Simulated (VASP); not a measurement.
Set up this calculation in VASP 6.6.1, as the native input.

| Quantity | Value |
| --- | --- |
| Task | relaxation of cell and atoms |
| Functional | PBE |
| Potentials or basis | VASP PAW PBE potentials, release 64 (Ca_sv, Pt, Cl) |
| Cutoff | 500 eV |
| k mesh | 6 × 6 × 6 |
| Occupations | gaussian, width 0.02 eV |
| Spin | no spin polarisation |
| Dipole correction | no |
| Further INCAR settings | ALGO = Normal; EDIFF = 1e-07; IBRION = 2; EDIFFG = -0.01; NSW = 100; ISIF = 3 |

The structure of CaPtCl6 lies in POSCAR:

```
CaPtCl6
1.0
    3.1849539942      1.8388340459      5.8245280583
   -3.1849539942      1.8388340459      5.8245280583
    0.0000000000     -3.6776680918      5.8245280583
Ca Pt Cl
1 1 6
Direct
    0.5000000000      0.5000000000      0.5000000000
    0.0000000000      0.0000000000      0.0000000000
    0.0551264226      0.3898404013      0.7877923183
    0.9448735774      0.6101595987      0.2122076817
    0.3898404013      0.7877923183      0.0551264226
    0.6101595987      0.2122076817      0.9448735774
    0.2122076817      0.9448735774      0.6101595987
    0.7877923183      0.0551264226      0.3898404013
```

One way to write it, as run:

INCAR

```
PREC     = Accurate       # precision mode
ENCUT    = 500            # plane-wave cutoff, eV
EDIFF    = 1E-7           # SCF threshold, eV
ISMEAR   = 0              # smearing method
SIGMA    = 0.02           # smearing width, eV
LREAL    = F              # projectors in reciprocal space
LASPH    = T              # aspherical terms in the spheres
NELM     = 120            # most SCF steps
ALGO     = Normal         # electronic algorithm
ISIF     = 3              # what is computed and relaxed
LWAVE    = F              # write WAVECAR
LCHARG   = F              # write CHGCAR
GGA      = PE             # functional
IBRION   = 2              # ionic algorithm
NSW      = 100            # ionic steps
EDIFFG   = -0.01          # ionic threshold
GGA_COMPAT= F            
NELMIN   = 4
```

KPOINTS

```
regular mesh
0
Gamma
  6 6 6
```

Potentials or basis: VASP PAW PBE potentials, release 64 (Ca_sv, Pt, Cl).

Launch:

```console
$ cat potpaw_PBE.64/Ca_sv/POTCAR potpaw_PBE.64/Pt/POTCAR potpaw_PBE.64/Cl/POTCAR > POTCAR
$ mpirun -np 1 vasp_std > vasp.out
```

Results of the run:

```
Relaxed volume                        : 25.58 Å³/atom
Relaxed cell                          : a = 6.884 Å, b = 6.884 Å, c = 6.884 Å, α = 55.14°, β = 55.14°, γ = 55.14°
Space group after relaxing (to 0.1 Å) : R-3 (No. 148)
Energy gained by relaxing             : 0.1 meV/atom
Ionic steps                           : 5
Pressure after relaxing               : 0.0 GPa
Largest force after relaxing          : 0.006 eV/Å
Band gap on the k mesh                : 1.69 eV (least direct gap 1.73 eV)
```

Caveat: spin-orbit coupling is left out, which moves the levels of the heavy elements.

It took 27 min on 1 thread of Oxide Virtual Turin-like Processor, with other jobs on the host, peak memory 0.52 GiB.
